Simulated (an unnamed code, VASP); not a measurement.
**YPtC2N2 in VASP and in the unnamed code**

```xyz
12
Lattice="3.4468 -4.6558 0.0000 3.4468 4.6558 0.0000 -2.9896 0.0000 6.1520" Properties=species:S:1:pos:R:3 pbc="T T T"
Y    -1.4948    0.0000    3.0760
Y     3.4468    0.0000    0.0000
Pt    1.1923    0.0000    1.8495
Pt    2.7118    0.0000    4.3025
C     2.7882   -1.9008    4.5118
C     1.1158   -1.9008    1.6402
C     2.7882    1.9008    4.5118
C     1.1158    1.9008    1.6402
N    -0.6022    1.5612    4.6629
N     4.5063    1.5612    1.4892
N    -0.6022   -1.5612    4.6629
N     4.5063   -1.5612    1.4892
```

Change from the starting cell: the structure that the rattled cell fell into.

Alike in both runs: task single point; functional PBE; k mesh 4 × 4 × 4; occupations gaussian, width 0.1 eV; no spin polarisation.

```csv
,VASP,unnamed code
version,VASP 6.6.1,unnamed code
potentials or method,"VASP PAW PBE potentials, release 64 (Y_sv, Pt_sv_GW, C, N)","scalar-relativistic, plane waves, PAW"
plane-wave cutoff (eV),700,420
valence electrons in the cell,94,94
```

|  | VASP | unnamed code | unnamed code less VASP |
| --- | --- | --- | --- |
| gap on the k mesh at the Fermi level (eV) | none | none | - |
| pressure (GPa) | 0.1 | 0.0 | -0.04 |
| traceless stress, the component that is largest in VASP (GPa) | 0.57 | 0.00 | -0.574 |
| rms of the force components (eV/Å) | 0.102 | 0.014 | -0.0882 |

Atom by atom the forces differ by 0.114 eV/Å (rms over components). A gap of «none» marks a metal or a gap that the smearing closes.

Spin-orbit coupling is off throughout. Noted on VASP's run: the standard files for N, O and F lose accuracy on very short bonds.

Run times:

|  | VASP | unnamed code |
| --- | --- | --- |
| wall time | not given | 7.6 s |
| run on | 1 core | 1 thread |
| processor | Intel Xeon Platinum 8259CL (Skylake/Cascade Lake) | Intel Xeon 6975P-C (Granite Rapids) |
| launch command | `mpirun -np 1 vasp_std > vasp.out` | `dft run input.yaml --threads 1 --pin off --max-ram 2560MiB --backend cpu --events-out ev --progress --plain --runs-dir out` |

Each run was timed once on a host shared with other jobs, which can slow it. A run may also have computed things that aren't shown. The unnamed code was a development build.
